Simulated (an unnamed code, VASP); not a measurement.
**Al in VASP and in the unnamed code**

```
Al
1.0
     0.00000    1.80325    2.54980
     1.80325    0.00000    2.54980
     1.80325    1.80325    0.00000
Al
1
Direct
  0.00000 0.00000 0.00000
```

Alike in both runs: task single point; functional r2SCAN; k mesh 22 × 22 × 22; occupations gaussian, width 0.2 eV; no spin polarisation.

|  | VASP | unnamed code |
| --- | --- | --- |
| version | VASP 6.6.1 | unnamed code |
| potentials or method | VASP PAW PBE potentials, release 64 (Al) | scalar-relativistic, plane waves, PAW |
| plane-wave cutoff (eV) | 520 | 500 |
| valence electrons in the cell | 3 | 3 |

VASP gave:

| Property | Result |
| --- | --- |
| gap on the k mesh at the Fermi level (eV) | none |
| pressure (GPa) | 6.3 |
| traceless stress, the component that is largest in VASP (GPa) | -21.08 |

Estimate the unnamed code's values.

gap on the k mesh at the Fermi level (eV): none; pressure (GPa): 6.6; traceless stress, the component that is largest in VASP (GPa): -21.15.

VASP's potentials were made for PBE, not for r2SCAN. A gap of «none» marks a metal or a gap that the smearing closes. The functional is the same, so the differences come from potentials, cutoffs and numerics.

How long it took:

|  | VASP | unnamed code |
| --- | --- | --- |
| wall time | not given | 19 s |
| run on | 1 core | 1 thread |
| processor | AMD EPYC 9R45 (Zen 5) | Intel Xeon at 2.5 GHz (Skylake/Cascade Lake) |
| launch command | `mpirun -np 1 vasp_std > vasp.out` | `dft run input.yaml --threads 1 --pin off --max-ram 2560MiB --backend cpu --events-out ev --progress --plain --runs-dir out` |

Each run was timed once on a host shared with other jobs, which can slow it. A time includes anything else that the run computed. The unnamed code was a development build.
